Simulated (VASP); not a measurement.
# Sn in VASP: further runs

Runs on Sn. Level: PBE+D3(BJ). Tasks: single point.

Everything below comes from runs of VASP 6.6.1. Logs are shortened: lines on timing, memory, paths and dates and some standing lists are left out, and cuts for length are marked.

## (1) The cell of the first run

The typed cell holds 1 atom: a = 3.315 Å, b = 3.315 Å, c = 3.315 Å, α = 113.21°, β = 113.20°, γ = 102.24°.

## (2) Single point, PBE+D3(BJ) (strain +0.040 along x and y, -0.040 along z)

Contents of INCAR:

```
  ALGO = Fast
  EDIFF = 1E-7
  ENCUT = 520
  GGA = PE
  ISIF = 2
  ISMEAR = 0
  IVDW = 12
  LASPH = T
  LCHARG = F
  LREAL = F
  LWAVE = F
  NBANDS = 13
  NELM = 100
  PREC = Accurate
  SIGMA = 0.15
```

Contents of KPOINTS:

```
k-points
0
Gamma
  24 24 24
```

Contents of POSCAR:

```
Sn
1.0
   -1.8245828039      1.8247982435      2.0807911174
    1.8245828039     -1.8247982435      2.0807911174
    1.8245828039      1.8247982435     -2.0807911174
Sn
1
Direct
    0.0000000000      0.0000000000      0.0000000000
```

Potentials or basis: VASP PAW PBE potentials, release 64 (Sn_d).

Run with:

```sh
$ cat potpaw_PBE.64/Sn_d/POTCAR > POTCAR
$ mpirun -np 1 vasp_std > vasp.out
```

OUTCAR:

```text
EDIFF = 1E-7
   ENCUT = 520
   GGA = PE
   ISIF = 2
   ISMEAR = 0
   IVDW = 12
   LASPH = T
   LREAL = F
   NELM = 100
   PREC = Accurate
 IVDW          = 12

 ion  position               nearest neighbor table
   1  0.000  0.000  0.000-

  LATTYP: Found a body centered orthorhombic cell.
 ALAT       =     3.6491656078
 B/A-ratio  =     1.0001180761
 C/A-ratio  =     1.1404202171

  Lattice vectors:

 A1 = (  -1.8245828039,   1.8247982435,   2.0807911174)
 A2 = (   1.8245828039,  -1.8247982435,   2.0807911174)
 A3 = (   1.8245828039,   1.8247982435,  -2.0807911174)

Analysis of symmetry for initial positions (statically):
=====================================================================
 Subroutine PRICEL returns:
 Original cell was already a primitive cell.

 Routine SETGRP: Setting up the symmetry group for a
 body centered orthorhombic supercell.

 Subroutine GETGRP returns: Found  8 space group operations
 (whereof  8 operations were pure point group operations)
 out of a pool of  8 trial point group operations.

The static configuration has the point symmetry D_2h.

Analysis of symmetry for dynamics (positions and initial velocities):
=====================================================================
 Subroutine PRICEL returns:
 Original cell was already a primitive cell.

 Routine SETGRP: Setting up the symmetry group for a
 body centered orthorhombic supercell.

 Subroutine GETGRP returns: Found  8 space group operations
 (whereof  8 operations were pure point group operations)
 out of a pool of  8 trial point group operations.

The dynamic configuration has the point symmetry D_2h.

 Subroutine INISYM returns: Found  8 space group operations
 (whereof  8 operations are pure point group operations),
 and found     1 'primitive' translations

----------------------------------------------------------------------------------------

                                     Primitive cell

  volume of cell :      27.7119

  direct lattice vectors                    reciprocal lattice vectors
    -1.824582804  1.824798244  2.080791117     0.000000000  0.274002894  0.240293221
     1.824582804 -1.824798244  2.080791117     0.274035247  0.000000000  0.240293221
     1.824582804  1.824798244 -2.080791117     0.274035247  0.274002894  0.000000000

  length of vectors
     3.314918206  3.314918206  3.314918206     0.364442613  0.364466938  0.387521487

  position of ions in fractional coordinates (direct lattice)
     0.000000000  0.000000000  0.000000000

  ion indices of the primitive-cell ions
   primitive index   ion index
                 1           1

----------------------------------------------------------------------------------------

 KPOINTS: k-points

Automatic generation of k-mesh.
 Grid dimensions read from file:
 generate k-points for:   24   24   24

 Generating k-lattice:

  Cartesian coordinates                     Fractional coordinates (reciprocal lattice)
     0.000000000  0.011416787  0.010012218     0.041666667  0.000000000 -0.000000000
     0.011418135  0.000000000  0.010012218     0.000000000  0.041666667  0.000000000
     0.011418135  0.011416787  0.000000000    -0.000000000  0.000000000  0.041666667

  Length of vectors
     0.015185109  0.015186122  0.016146729

  Shift w.r.t. Gamma in fractional coordinates (k-lattice)
     0.000000000  0.000000000  0.000000000

 Subroutine IBZKPT returns following result:
 ===========================================

 Found   1963 irreducible k-points:

 Following reciprocal coordinates:
            Coordinates               Weight
  0.000000  0.000000  0.000000      1.000000
  0.041667  0.000000  0.000000      4.000000
  0.083333  0.000000  0.000000      4.000000
  0.125000 -0.000000  0.000000      4.000000
  0.166667  0.000000  0.000000      4.000000
  0.208333  0.000000 -0.000000      4.000000
[... 16 lines left out ...]
  0.375000  0.041667  0.000000      8.000000
  0.416667  0.041667  0.000000      8.000000
 [... further k-points ...]
   k-points           NKPTS =   1963   k-points in BZ     NKDIM =   1963   number of bands    NBANDS=     13
   number of dos      NEDOS =    301   number of ions     NIONS =      1
   total plane-waves  NPLWV =  21952
   dimension x,y,z NGX =    28 NGY =   28 NGZ =   28
   dimension x,y,z NGXF=    56 NGYF=   56 NGZF=   56
   ions per type =               1
   NGX,Y,Z   is equivalent  to a cutoff of  14.04, 14.04, 14.04 a.u.
   NGXF,Y,Z  is equivalent  to a cutoff of  28.08, 28.08, 28.08 a.u.
 SYSTEM =  unknown system
   PREC   = accura    normal or accurate (medium, high low for compatibility)
   ISTART =      0    job   : 0-new  1-cont  2-samecut
   ICHARG =      2    charge: 1-file 2-atom 10-const
   ISPIN  =      1    spin polarized calculation?
   LNONCOLLINEAR =      F non collinear calculations
   LSORBIT =      F    spin-orbit coupling
   LASPH  =      T    aspherical Exc in radial PAW
   ENCUT  =  520.0 eV  38.22 Ry    6.18 a.u.   6.16  6.16  6.16*2*pi/ulx,y,z
   NELM   =    100;   NELMIN=  2; NELMDL= -5     # of ELM steps
   EDIFF  = 0.1E-06   stopping-criterion for ELM
   LREAL  =      F    real-space projection
   EDIFFG = 0.1E-05   stopping-criterion for IOM
   NSW    =      0    number of steps for IOM
   IBRION =     -1    ionic relax: 0-MD 1-quasi-New 2-CG
   NFREE  =      0    steps in history (QN), initial steepest desc. (CG)
   ISIF   =      2    stress and relaxation
   ISYM   =      2    0-nonsym 1-usesym 2-fastsym
   POTIM  = 0.5000    time-step for ionic-motion
   TEBEG  =    0.0;   TEEND  =   0.0 temperature during run
   PSTRESS=    0.0 pullay stress
   NELECT =      14.0000    total number of electrons
   NUPDOWN=      -1.0000    fix difference up-down
   EMIN   =  10.00;   EMAX   =-10.00  energy-range for DOS
   EFERMI =   0.00;   METHOD = LEGACY
   ISMEAR =     0;   SIGMA  =   0.15  broadening in eV -4-tet -1-fermi 0-gaus
   EFERMI_NEDOS =   21; number of points for ismear=-14 and -15
   IALGO  =     68    algorithm
   IMIX   =      4    mixing-type and parameters
     AMIX     =   0.40;   BMIX     =  1.00
     AMIX_MAG =   1.60;   BMIX_MAG =  1.00
  volume/ion in A,a.u.               =      27.71       187.01
  Fermi-wavevector in a.u.,A,eV,Ry     =   1.303853  2.463924 23.130339  1.700032
  Thomas-Fermi vector in A             =   2.434827
   LORBIT       =      0    0 simple, 1 ext, 2 COOP (PROOUT), +10 PAW based schemes
   GGA     = PE    functional components
   LHFCALC =     F    Hartree Fock is set to
   AEXX    =    0.0000 exact exchange contribution
   IVDW    =    12    specifies the selected vdW correction
   LEPSILON=     F    determine dielectric tensor
   LRPA    =     F    only Hartree local field effects (RPA)
 non-spin polarized calculation
 RMM-DIIS sequential band-by-band and
 Gauss-broadening in eV      SIGMA  =   0.15
  energy-cutoff  :      520.00
  volume of cell :       27.71
 maximum number of plane-waves:       762
 NGX is ok and might be reduce to    28

 number of electron      14.0000004 magnetization

 Free energy of the ion-electron system (eV)
  ---------------------------------------------------
  ext. energy  EPLUGINS =         0.00000000
  ---------------------------------------------------
  free energy    TOTEN  =        -3.78521064 eV

  energy without entropy =       -3.77965252  energy(sigma->0) =       -3.78243158

 E-fermi :   7.8943     XC(G=0): -10.2752

 val. band max:        7.8872032774   @ k =   0.4583  -0.3333   0.2083
 cond. band min:       7.8952334839   @ k =  -0.4583  -0.4583   0.1250
 fundamental gap:      0.0080302065
 Fermi energy:         7.8942748932

 k-point     1 :       0.0000    0.0000    0.0000
  band No.  band energies     occupation
      1     -13.6908      2.00000
      2     -13.6907      2.00000
      3     -13.6608      2.00000
      4     -13.5927      2.00000
      5     -13.5452      2.00000
      6      -3.0908      2.00000
      7      15.3411      0.00000
      8      15.6717      0.00000
      9      15.6733      0.00000
     10      19.0298      0.00000
     11      19.7995      0.00000
     12      19.8021      0.00000
     13      20.6781      0.00000

 k-point     2 :       0.0417    0.0000    0.0000
  band No.  band energies     occupation
      1     -13.6896      2.00000
      2     -13.6892      2.00000
      3     -13.6598      2.00000
      4     -13.5929      2.00000
      5     -13.5458      2.00000
      6      -3.0549      2.00000
      7      15.0698      0.00000
      8      15.5164      0.00000
      9      15.5476      0.00000
     10      18.6821      0.00000
     11      19.8556      0.00000
     12      20.1117      0.00000
     13      20.5835      0.00000

 k-point     3 :       0.0833    0.0000    0.0000
  band No.  band energies     occupation
      1     -13.6862      2.00000
      2     -13.6862      2.00000
      3     -13.6556      2.00000
      4     -13.5935      2.00000
      5     -13.5476      2.00000
      6      -2.9471      2.00000
      7      14.1379      0.00000
      8      15.2200      0.00000
      9      15.3854      0.00000
     10      18.3018      0.00000
     11      19.6835      0.00000
     12      20.1613      0.00000
     13      20.4203      0.00000
[... 305 lines left out ...]
 k-point    23 :       0.3750    0.0417    0.0000
  band No.  band energies     occupation
      1     -13.7064      2.00000
      2     -13.6628      2.00000
      3     -13.5959      2.00000
      4     -13.5562      2.00000
      5     -13.5110      2.00000
      6       0.0729      2.00000
      7       5.1430      2.00000
      8      11.9887      0.00000
      9      13.8273      0.00000
     10      16.7791      0.00000
     11      17.5052      0.00000
     12      20.1568      0.00000
     13      23.1132      0.00000

 k-point    24 :       0.4167    0.0417    0.0000
  band No.  band energies     occupation
      1     -13.7089      2.00000
      2     -13.6642      2.00000
      3     -13.5961      2.00000
      4     -13.5532      2.00000
      5     -13.4991      2.00000
      6       0.6858      2.00000
      7       4.2351      2.00000
      8      11.8584      0.00000
      9      13.7133      0.00000
     10      16.6893      0.00000
     11      17.3449      0.00000
     12      20.2006      0.00000
     13      22.8458      0.00000

 [... further k-points ...]

------------------------ aborting loop because EDIFF is reached ----------------------------------------

 Edisp (eV)   -0.37749

 E8    (eV) :    -0.1812

  FORCE on cell =-STRESS in cart. coord.  units (eV):
  Direction    XX          YY          ZZ          XY          YZ          ZX
  --------------------------------------------------------------------------------------
  -------------------------------------------------------------------------------------
  Total      -0.39423    -0.39451    -0.30227     0.00000     0.00000     0.00000
  in kB     -22.79279   -22.80864   -17.47584     0.00000     0.00000     0.00000
  external pressure =      -21.03 kB  Pullay stress =        0.00 kB

 VOLUME and BASIS-vectors are now :
 -----------------------------------------------------------------------------
  energy-cutoff  :      520.00
  volume of cell :       27.71
      direct lattice vectors                 reciprocal lattice vectors
    -1.824582804  1.824798244  2.080791117     0.000000000  0.274002894  0.240293221
     1.824582804 -1.824798244  2.080791117     0.274035247  0.000000000  0.240293221
     1.824582804  1.824798244 -2.080791117     0.274035247  0.274002894  0.000000000

 POSITION                                       TOTAL-FORCE (eV/Angst)
 -----------------------------------------------------------------------------------
      0.00000      0.00000      0.00000         0.000000      0.000000     -0.000000
 -----------------------------------------------------------------------------------
    total drift:                                0.000000     -0.000000     -0.000000

  FREE ENERGIE OF THE ION-ELECTRON SYSTEM (eV)
  ---------------------------------------------------
  free  energy   TOTEN  =        -4.1627031143 eV

  energy  without entropy=       -4.1571449899  energy(sigma->0) =       -4.15992405
```

Run time: 6.6 min. Hardware: 1 thread of Intel Xeon 6975P-C (Granite Rapids), shared host; peak memory 0.72 GiB.

What came out:

```
Free energy                : -4.1627 eV
Pressure                   : -2.1 GPa
Band gap on the k mesh     : zero (bands 7 and 8 overlap by 9.74 eV)
Dispersion energy per atom : -0.377 eV
```

Levels at points of the mesh, in eV from the Fermi level:
```tsv
k point	band 3	band 4	band 5	band 6	band 7	band 8	band 9	band 10	band 11	band 12
(0.00, 0.00, 0.00)	-21.56	-21.49	-21.44	-10.99	7.45	7.78	7.78	11.14	11.91	11.91
(0.50, 0.00, 0.00)	-21.49	-21.44	-21.38	-6.64	-4.46	4.15	6.00	8.56	8.94	12.20
(0.00, 0.50, 0.00)	-21.49	-21.44	-21.38	-6.64	-4.46	4.15	6.00	8.55	8.94	12.20
(0.50, 0.50, 0.00)	-21.45	-21.43	-21.37	-5.87	-4.09	2.66	3.94	6.67	6.94	17.24
(0.50, 0.50, 0.50)	-21.41	-21.38	-21.38	-3.06	-1.91	0.37	0.37	3.79	4.45	18.35
```

Caveat: the cell differs from its parent crystal (strain +0.040 along x and y, -0.040 along z); spin-orbit coupling is left out, which moves the levels of the heavy elements.

[end of part 1 of 2]
